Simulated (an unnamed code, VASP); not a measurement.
# WSeS: VASP beside the unnamed code

INCAR

```
SYSTEM = WSeS
PREC = Accurate
ENCUT = 400
EDIFF = 1E-6
ISMEAR = 0
SIGMA = 0.04
LREAL = .False.
LASPH = .True.
NELM = 120
ALGO = Normal
ISIF = 2
LWAVE = .False.
LCHARG = .False.
LDIPOL = .True.
IDIPOL = 3
DIPOL = 0.5 0.5 0.617
GGA = PS
IVDW = 12
NBANDS = 20
GGA_COMPAT = .False.
NELMDL = -8
```

KPOINTS

```
regular mesh
0
Gamma
  12 12 1
  0 0 0
```

File POSCAR:

```
WSeS
1.0
    3.1812230228      0.0000000000      0.0000000000
   -1.5906115114      2.7550199529      0.0000000000
    0.0000000000      0.0000000000     24.5200000000
S W Se
1 1 1
Direct
    0.0000000000      0.0000000000      0.5524094362
    0.3333333333      0.6666666667      0.6149558684
    0.0000000000      0.0000000000      0.6848284652
```

Input for the unnamed code:

```yaml
crystal:
  lattice:
    - [3.1812230228, 0.0, 0.0]
    - [-1.5906115114, 2.7550199529, 0.0]
    - [0.0, 0.0, 24.52]
  atoms:
    - { symbol: S, position: [0.0, 0.0, 0.5524094362] }
    - { symbol: W, position: [0.3333333333, 0.6666666667, 0.6149558684] }
    - { symbol: Se, position: [0.0, 0.0, 0.6848284652] }
basis:
  ecutwfc: 420
kpoints:
  mp_grid: { grid: [12, 12, 1] }
hamiltonian:
  xc: pbesol
  dispersion: d3bj
scf:
  occupations: { method: gaussian, width: 0.04 }
  n_extra_bands: 7
  max_iter: 160
output:
  forces: true
  eigenvalues: true
  write_density: true
  write_potential: true
  elf: true
  volumetric_format: npy
efield:
  axis: 3
  dipole_correction: true
```

Alike in both runs: task single point; functional PBEsol; dispersion D3(BJ); k mesh 12 × 12 × 1; occupations gaussian, width 0.04 eV; no spin polarisation.

|  | VASP | unnamed code |
| --- | --- | --- |
| version | VASP 6.6.1 | unnamed code |
| potentials or method | VASP PAW PBE potentials, release 64 (S, W_sv, Se), cutoff 400 eV | scalar-relativistic, plane waves, PAW |
| valence electrons in the cell | 26 | 36 |

|  | VASP | unnamed code | unnamed code less VASP |
| --- | --- | --- | --- |
| gap on the k mesh at the Fermi level (eV) | 1.80 | 1.80 | -0.001 |
| least direct gap on the mesh (eV) | 1.93 | 1.93 | 0.000 |
| rms of the force components (eV/Å) | 0.059 | 0.055 | -0.0042 |

VASP's potentials were made for PBE, not for PBEsol. Atom by atom the forces differ by 0.027 eV/Å (rms over components). VASP's potentials hold 26 valence electrons a cell and the unnamed code's 36, so a difference there can come from the potentials and not from the codes. The unnamed code's warnings: xc potential rough in thin density.

Spin-orbit coupling is off throughout.

How long it took:

|  | VASP | unnamed code |
| --- | --- | --- |
| wall time | not given | 6 s |
| run on | 1 core | 2 threads |
| processor | AMD EPYC 7R43 (Zen 3) | AMD EPYC 7R43 (Zen 3) |
| launch command | `mpirun -np 1 vasp_std > vasp.out` | `dft run input.yaml --threads 2 --pin off --max-ram 5120MiB --backend cpu --events-out ev --progress --plain --runs-dir out` |

Each run was timed once on a shared host, so it is rough. A run may also have computed things that aren't shown. The unnamed code was a development build.
